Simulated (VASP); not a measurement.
Wanted: the native input for a VASP 6.6.1 run.

| Property | Result |
| --- | --- |
| Task | single point |
| Functional | LDA |
| Potentials or basis | VASP PAW LDA potentials, release 64 (Zr_sv, Se, S) |
| Cutoff | 500 eV |
| k mesh | 5 × 5 × 3 |
| Occupations | gaussian, width 0.01 eV |
| Spin | no spin polarisation |
| Dipole correction | no |
| Further INCAR settings | ALGO = Normal; EDIFF = 1e-06; NBANDS = 19 |

The structure of ZrSeS lies in POSCAR:

```
ZrSeS
1.0
    3.8235725548      0.0000000000      0.0000000000
   -1.9117862774      3.3113109159      0.0000000000
    0.0000000000      0.0000000000      6.3571034371
Zr Se S
1 1 1
Direct
    0.6666666667      0.3333333333      0.0125100000
    0.3333333333      0.6666666667      0.7533780000
    0.0000000000      0.0000000000      0.2341120000
```

One way to write it, as run:

INCAR

```
PREC = Accurate
ENCUT = 500
EDIFF = 1E-6
ISMEAR = 0
SIGMA = 0.01
LREAL = False
LASPH = True
NELM = 120
ALGO = Normal
ISIF = 2
LWAVE = False
LCHARG = True
GGA = CA
LELF = True
LVHAR = True
NBANDS = 19
GGA_COMPAT = False
```

KPOINTS

```
regular mesh
0
Gamma
  5 5 3
```

Potentials or basis: VASP PAW LDA potentials, release 64 (Zr_sv, Se, S).

Command:

```bash
$ cat potpaw_LDA.64/Zr_sv/POTCAR potpaw_LDA.64/Se/POTCAR potpaw_LDA.64/S/POTCAR > POTCAR
$ mpirun -np 1 vasp_std > vasp.out
```

Results of the run:

| Item | Value |
| --- | --- |
| Pressure | -7.9 GPa |
| Largest force | 0.886 eV/Å |
| Band gap on the k mesh | 0.69 eV, indirect (least direct gap 1.15 eV) |

Run time: 6.8 s on 1 thread of Intel(R) Xeon(R) 6975P-C (Granite Rapids), with other jobs on the host, peak memory 0.16 GiB.
